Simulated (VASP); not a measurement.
# Be (Im-3m) in VASP: further runs

The runs below take Be through relaxation of cell and atoms, single point, with BLYP.

Everything below comes from runs of VASP 6.6.1. Logs are shortened: lines on timing, memory, paths and dates and some standing lists are left out, and cuts for length are marked.

### Step 1. The cell of the first run

It takes space group Im-3m (No. 229, cubic). Conventional cell: a = 2.532 Å, b = 2.532 Å, c = 2.532 Å, α = 90.00°, β = 90.00°, γ = 90.00°. Within 2.9 Å of Be (site symmetry m-3m) lie 14 Be at 2.19 to 2.53 Å.

This isn't the form of Be at room conditions, which is hcp.

### Step 2. Relaxation of cell and atoms, BLYP

Contents of INCAR:

```
AGGAC = 1.0
AGGAX = 1.0
ALDAC = 0.0
ALDAX = 1.0
ALGO = Normal
EDIFF = 1E-7
EDIFFG = -0.01
ENCUT = 600
GGA = B5
GGA_COMPAT = False
IBRION = 2
ISIF = 3
ISMEAR = -1
LASPH = True
LCHARG = False
LREAL = False
LWAVE = False
NELM = 120
NELMIN = 4
NSW = 80
PREC = Accurate
SIGMA = 0.1
```

Contents of KPOINTS:

```
k-points
0
Gamma
  17 17 17
```

Contents of POSCAR:

```
Be
1.0
   -1.2658080948      1.2658080948      1.2658080948
    1.2658080948     -1.2658080948      1.2658080948
    1.2658080948      1.2658080948     -1.2658080948
Be
1
Direct
    0.0000000000      0.0000000000      0.0000000000
```

Potentials or basis: VASP PAW PBE potentials, release 64 (Be).

The run is started by

```sh
> cat potpaw_PBE.64/Be/POTCAR > POTCAR
> mpirun -np 1 vasp_std > vasp.out
```

OUTCAR:

```text
EDIFF = 1E-7
   EDIFFG = -0.01
   ENCUT = 600
   GGA = B5
   IBRION = 2
   ISIF = 3
   ISMEAR = -1
   LASPH = True
   LREAL = False
   NELM = 120
   NELMIN = 4
   NSW = 80
   PREC = Accurate

 ion  position               nearest neighbor table
   1  0.000  0.000  0.000-

  LATTYP: Found a body centered cubic cell.
 ALAT       =     2.5316161896

  Lattice vectors:

 A1 = (  -1.2658080948,   1.2658080948,   1.2658080948)
 A2 = (   1.2658080948,  -1.2658080948,   1.2658080948)
 A3 = (   1.2658080948,   1.2658080948,  -1.2658080948)

Analysis of symmetry for initial positions (statically):
=====================================================================
 Subroutine PRICEL returns:
 Original cell was already a primitive cell.

 Routine SETGRP: Setting up the symmetry group for a
 body centered cubic supercell.

 Subroutine GETGRP returns: Found 48 space group operations
 (whereof 48 operations were pure point group operations)
 out of a pool of 48 trial point group operations.

The static configuration has the point symmetry O_h .

Analysis of symmetry for dynamics (positions and initial velocities):
=====================================================================
 Subroutine PRICEL returns:
 Original cell was already a primitive cell.

 Routine SETGRP: Setting up the symmetry group for a
 body centered cubic supercell.

 Subroutine GETGRP returns: Found 48 space group operations
 (whereof 48 operations were pure point group operations)
 out of a pool of 48 trial point group operations.

The dynamic configuration has the point symmetry O_h .

 Subroutine INISYM returns: Found 48 space group operations
 (whereof 48 operations are pure point group operations),
 and found     1 'primitive' translations

----------------------------------------------------------------------------------------

                                     Primitive cell

  volume of cell :       8.1127

  direct lattice vectors                    reciprocal lattice vectors
    -1.265808095  1.265808095  1.265808095     0.000000000  0.395004584  0.395004584
     1.265808095 -1.265808095  1.265808095     0.395004584  0.000000000  0.395004584
     1.265808095  1.265808095 -1.265808095     0.395004584  0.395004584  0.000000000

  length of vectors
     2.192443933  2.192443933  2.192443933     0.558620840  0.558620840  0.558620840

  position of ions in fractional coordinates (direct lattice)
     0.000000000  0.000000000  0.000000000

  ion indices of the primitive-cell ions
   primitive index   ion index
                 1           1

----------------------------------------------------------------------------------------

 KPOINTS: k-points

Automatic generation of k-mesh.
 Grid dimensions read from file:
 generate k-points for:   17   17   17

 Generating k-lattice:

  Cartesian coordinates                     Fractional coordinates (reciprocal lattice)
     0.000000000  0.023235564  0.023235564     0.058823529  0.000000000  0.000000000
     0.023235564  0.000000000  0.023235564     0.000000000  0.058823529  0.000000000
     0.023235564  0.023235564  0.000000000     0.000000000  0.000000000  0.058823529

  Length of vectors
     0.032860049  0.032860049  0.032860049

  Shift w.r.t. Gamma in fractional coordinates (k-lattice)
     0.000000000  0.000000000  0.000000000

 Subroutine IBZKPT returns following result:
 ===========================================

 Found    165 irreducible k-points:

 Following reciprocal coordinates:
            Coordinates               Weight
  0.000000  0.000000  0.000000      1.000000
  0.058824  0.000000  0.000000     12.000000
  0.117647  0.000000  0.000000     12.000000
  0.176471  0.000000  0.000000     12.000000
  0.235294  0.000000  0.000000     12.000000
  0.294118  0.000000  0.000000     12.000000
[... 16 lines left out ...]
  0.411765  0.117647  0.000000     48.000000
  0.176471  0.176471  0.000000     24.000000
 [... further k-points ...]
   k-points           NKPTS =    165   k-points in BZ     NKDIM =    165   number of bands    NBANDS=      5
   number of dos      NEDOS =    301   number of ions     NIONS =      1
   total plane-waves  NPLWV =   5832
   dimension x,y,z NGX =    18 NGY =   18 NGZ =   18
   dimension x,y,z NGXF=    36 NGYF=   36 NGZF=   36
   ions per type =               1
   NGX,Y,Z   is equivalent  to a cutoff of  13.65, 13.65, 13.65 a.u.
   NGXF,Y,Z  is equivalent  to a cutoff of  27.30, 27.30, 27.30 a.u.
 SYSTEM =  unknown system
   PREC   = accura    normal or accurate (medium, high low for compatibility)
   ISTART =      0    job   : 0-new  1-cont  2-samecut
   ICHARG =      2    charge: 1-file 2-atom 10-const
   ISPIN  =      1    spin polarized calculation?
   LNONCOLLINEAR =      F non collinear calculations
   LSORBIT =      F    spin-orbit coupling
   LASPH  =      T    aspherical Exc in radial PAW
   ENCUT  =  600.0 eV  44.10 Ry    6.64 a.u.   4.38  4.38  4.38*2*pi/ulx,y,z
   NELM   =    120;   NELMIN=  4; NELMDL= -5     # of ELM steps
   EDIFF  = 0.1E-06   stopping-criterion for ELM
   LREAL  =      F    real-space projection
   EDIFFG = -.1E-01   stopping-criterion for IOM
   NSW    =     80    number of steps for IOM
   IBRION =      2    ionic relax: 0-MD 1-quasi-New 2-CG
   NFREE  =      1    steps in history (QN), initial steepest desc. (CG)
   ISIF   =      3    stress and relaxation
   ISYM   =      2    0-nonsym 1-usesym 2-fastsym
   POTIM  = 0.5000    time-step for ionic-motion
   TEBEG  =    0.0;   TEEND  =   0.0 temperature during run
   PSTRESS=    0.0 pullay stress
   NELECT =       2.0000    total number of electrons
   NUPDOWN=      -1.0000    fix difference up-down
   EMIN   =  10.00;   EMAX   =-10.00  energy-range for DOS
   EFERMI =   0.00;   METHOD = LEGACY
   ISMEAR =    -1;   SIGMA  =   0.10  broadening in eV -4-tet -1-fermi 0-gaus
   EFERMI_NEDOS =   21; number of points for ismear=-14 and -15
   IALGO  =     38    algorithm
   IMIX   =      4    mixing-type and parameters
     AMIX     =   0.40;   BMIX     =  1.00
     AMIX_MAG =   1.60;   BMIX_MAG =  1.00
  volume/ion in A,a.u.               =       8.11        54.75
  Fermi-wavevector in a.u.,A,eV,Ry     =   1.026511  1.939825 14.336798  1.053725
  Thomas-Fermi vector in A             =   2.160408
   LORBIT       =      0    0 simple, 1 ext, 2 COOP (PROOUT), +10 PAW based schemes
   GGA     = B5    functional components
   LHFCALC =     F    Hartree Fock is set to
   AEXX    =    0.0000 exact exchange contribution
   IVDW    =     0    specifies the selected vdW correction
   LEPSILON=     F    determine dielectric tensor
   LRPA    =     F    only Hartree local field effects (RPA)
 conjugate gradient relaxation of ions
 non-spin polarized calculation
  energy-cutoff  :      600.00
  volume of cell :        8.11
 maximum number of plane-waves:       279
 NGX is ok and might be reduce to    18

--------------------------------------- Ionic step        1  -------------------------------------------

 number of electron       2.0000000 magnetization

 Free energy of the ion-electron system (eV)
  ---------------------------------------------------
  ext. energy  EPLUGINS =         0.00000000
  ---------------------------------------------------
  free energy    TOTEN  =        -2.99114745 eV

  energy without entropy =       -2.98462469  energy(sigma->0) =       -2.98788607

 E-fermi :   8.1385     XC(G=0):  -9.9989

 val. band max:        8.1224723223   @ k =  -0.4118   0.4706   0.3529
 cond. band min:       8.1804358790   @ k =   0.3529   0.2353   0.0588
 fundamental gap:      0.0579635567
 Fermi energy:         8.1384990869

 k-point     1 :       0.0000    0.0000    0.0000
  band No.  band energies     occupation
      1      -3.8848      2.00000
      2      26.5906      0.00000
      3      26.5906      0.00000
      4      26.5906      0.00000
      5      38.2967      0.00000

 k-point     2 :       0.0588    0.0000    0.0000
  band No.  band energies     occupation
      1      -3.7654      2.00000
      2      26.0384      0.00000
      3      26.1417      0.00000
      4      26.4626      0.00000
      5      36.7685      0.00000

 k-point     3 :       0.1176    0.0000    0.0000
  band No.  band energies     occupation
      1      -3.4072      2.00000
      2      24.3450      0.00000
      3      25.0657      0.00000
      4      26.0916      0.00000
      5      34.5482      0.00000
[... 225 lines left out ...]
 POSITION                                       TOTAL-FORCE (eV/Angst)
 -----------------------------------------------------------------------------------
      1.25385      1.25385     -1.25385        -0.000000      0.000000     -0.000000
 -----------------------------------------------------------------------------------
    total drift:                               -0.000000     -0.000000      0.000000

  FREE ENERGIE OF THE ION-ELECTRON SYSTEM (eV)
  ---------------------------------------------------
  free  energy   TOTEN  =        -2.9944259452 eV

  energy  without entropy=       -2.9882765876  energy(sigma->0) =       -2.99135127

--------------------------------------- Ionic step        3  -------------------------------------------

 number of electron       2.0000000 magnetization

 Free energy of the ion-electron system (eV)
  ---------------------------------------------------
  ext. energy  EPLUGINS =         0.00000000
  ---------------------------------------------------
  free energy    TOTEN  =        -2.99451983 eV

  energy without entropy =       -2.98843186  energy(sigma->0) =       -2.99147584

 E-fermi :   8.4378     XC(G=0): -10.1106

 val. band max:        8.4202186073   @ k =  -0.4118   0.4706   0.3529
 cond. band min:       8.4848723514   @ k =   0.3529   0.2353   0.0588
 fundamental gap:      0.0646537441
 Fermi energy:         8.4378418138

 k-point     1 :       0.0000    0.0000    0.0000
  band No.  band energies     occupation
      1      -3.7937      2.00000
      2      27.4241      0.00000
      3      27.4241      0.00000
      4      27.4241      0.00000
      5      39.2545      0.00000

 k-point     2 :       0.0588    0.0000    0.0000
  band No.  band energies     occupation
      1      -3.6728      2.00000
      2      26.8538      0.00000
      3      26.9581      0.00000
      4      27.2902      0.00000
      5      37.6753      0.00000

 k-point     3 :       0.1176    0.0000    0.0000
  band No.  band energies     occupation
      1      -3.3100      2.00000
      2      25.1030      0.00000
      3      25.8447      0.00000
      4      26.9025      0.00000
      5      35.4177      0.00000
[... 190 lines left out ...]
 POSITION                                       TOTAL-FORCE (eV/Angst)
 -----------------------------------------------------------------------------------
      0.00000      0.00000      0.00000        -0.000000      0.000000      0.000000
 -----------------------------------------------------------------------------------
    total drift:                               -0.000000      0.000000     -0.000000

  FREE ENERGIE OF THE ION-ELECTRON SYSTEM (eV)
  ---------------------------------------------------
  free  energy   TOTEN  =        -2.9945198316 eV

  energy  without entropy=       -2.9884318577  energy(sigma->0) =       -2.99147584

 reached required accuracy - stopping structural energy minimisation
```

It took 18 s on 1 thread of Intel Xeon 8481C, shared host; peak memory 0.12 GiB.

What came out:

```yaml
Free_energy: -2.9945 eV
Relaxed_volume: 7.84 Å³/atom
Relaxed_cell: a = 2.168 Å, b = 2.168 Å, c = 2.168 Å, α = 109.47°, β = 109.47°, γ = 109.47°
Space_group_after_relaxing_to_0.1_Å: Im-3m (No. 229)
Energy_gained_by_relaxing: 3.4 meV/atom
Ionic_steps: 3
Pressure_after_relaxing: 0.0 GPa
Band_gap_on_the_k_mesh: zero (bands 1 and 2 overlap by 4.44 eV)
```

The path:
```
step  energy change (eV)  largest force (eV/Å)  pressure (GPa)  volume (Å³)
   1              0.0000                0.0000           -3.87         8.11
   2             -0.0033                0.0000           -0.67         7.88
   3             -0.0034                0.0000           -0.01         7.84
```

Final structure:
```xyz
1
Lattice="-1.2516 1.2516 1.2516 1.2516 -1.2516 1.2516 1.2516 1.2516 -1.2516" Properties=species:S:1:pos:R:3 pbc="T T T"
Be    0.0000    0.0000    0.0000
```

Caveat: the PAW data sets were made with another functional, which shifts forces and pressure a little.

### Step 3. Single point, BLYP

This run uses another cell than the first one, of 7.83 Å³/atom.

Contents of INCAR:

```
PREC     = Accurate       # precision mode
ENCUT    = 600            # plane-wave cutoff, eV
EDIFF    = 1E-6           # SCF threshold, eV
ISMEAR   = -1             # smearing method
SIGMA    = 0.1            # smearing width, eV
LREAL    = False          # projectors in reciprocal space
LASPH    = True           # aspherical terms in the spheres
NELM     = 120            # most SCF steps
ALGO     = Normal         # electronic algorithm
ISIF     = 2              # what is computed and relaxed
LWAVE    = False          # write WAVECAR
LCHARG   = False          # write CHGCAR
GGA      = B5             # functional
ALDAX    = 1.0          
AGGAX    = 1.0          
AGGAC    = 1.0          
ALDAC    = 0.0          
NBANDS   = 7              # bands
GGA_COMPAT= False
```

Contents of KPOINTS:

```
Automatic mesh
0
Gamma
  17 17 17
```

Contents of POSCAR:

```
Be
1.0
   -1.2511821282      1.2511821282      1.2511821282
    1.2511821282     -1.2511821282      1.2511821282
    1.2511821282      1.2511821282     -1.2511821282
Be
1
Direct
    0.0000000000      0.0000000000      0.0000000000
```

Potentials or basis: VASP PAW PBE potentials, release 64 (Be).

The run is started by

```sh
> cat potpaw_PBE.64/Be/POTCAR > POTCAR
> mpirun -np 1 vasp_std > vasp.out
```

Run time: 10 s. Hardware: 1 thread of Intel Xeon 8481C, shared host; peak memory 0.12 GiB.

It converged, with:

* Free energy: -2.9945 eV
* Pressure: 0.1 GPa
* Band gap on the k mesh: zero (bands 1 and 2 overlap by 4.44 eV)

Levels at points of the mesh, in eV from the Fermi level:
```tsv
k point	band 1	band 2	band 3	band 4	band 5
(0.00, 0.00, 0.00)	-12.24	19.00	19.00	19.00	30.83
```

Caveat: the PAW data sets were made with another functional, which shifts forces and pressure a little.

The gap in the log of VASP goes by the Fermi energy; the results here count the filled bands.